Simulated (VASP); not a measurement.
## Ni: single point with PBE

Ni:

```
CELL_PARAMETERS angstrom
3.72106 0.00000 0.00000
-1.86053 3.22253 0.00000
0.00000 0.00000 2.23858
ATOMIC_POSITIONS crystal
Ni 0.00000 0.00000 0.00000
Ni 0.33333 0.66667 0.50000
Ni 0.66667 0.33333 0.50000
```

This isn't the form of Ni at room conditions, which is fcc.

```json
{
  "Program": "VASP 6.6.1",
  "Task": "single point",
  "Functional": "PBE",
  "Potentials or basis": "VASP PAW PBE potentials, release 64 (Ni)",
  "Cutoff": "520 eV",
  "k mesh": "10 × 10 × 14",
  "Occupations": "fermi-dirac, width 0.08 eV",
  "Spin": "collinear spin, ferromagnetic start",
  "Starting moments": "[1.0, 1.0, 1.0] μB"
}
```

```yaml
Pressure: 68.0 GPa
Net_moment: 1.41 μB per cell
Site_moments: Ni +0.47, +0.46 (each value once) μB
Valence_electrons_inside_the_program's_atomic_spheres: Ni 9.69, 9.79 (each value once)
```

Stress tensor (GPa, compression positive):
```
68.13  0.00  0.00
 0.00 68.13  0.00
 0.00  0.00 67.73
```

Levels at points of the mesh, in eV from the Fermi level:
Spin up:
```tsv
k point	band 12	band 13	band 14	band 15	band 16	band 17	band 18	band 19	band 20	band 21
(0.00, 0.00, 0.00)	-1.69	-1.68	-1.68	-0.23	-0.23	7.11	7.11	7.13	7.13	10.33
(0.50, 0.00, 0.00)	-0.90	-0.64	-0.63	-0.58	-0.54	-0.23	-0.20	7.91	17.49	17.69
(0.00, 0.00, 0.50)	-0.74	-0.56	-0.56	0.28	1.41	2.44	11.28	11.82	11.82	12.93
(0.50, 0.00, 0.50)	-1.01	-0.66	-0.34	-0.01	1.97	2.39	6.22	7.21	9.93	11.25
```
Spin down:
```csv
k point,band 11,band 12,band 13,band 14,band 15,band 16,band 17,band 18
"(0.00, 0.00, 0.00)",-1.23,-1.23,-1.15,-1.15,0.31,0.31,7.34,7.34
"(0.50, 0.00, 0.00)",-1.03,-0.39,-0.22,-0.11,-0.08,-0.06,0.03,0.37
"(0.00, 0.00, 0.50)",-0.21,-0.21,0.05,0.05,0.85,1.84,2.82,11.32
"(0.50, 0.00, 0.50)",-1.05,-0.43,-0.14,0.21,0.59,2.11,2.69,6.44
```

Run time: 6 min on 1 thread of Intel Xeon 8259CL, on a shared host, peak memory 0.23 GiB.

Caveat: the cell stands under pressure.
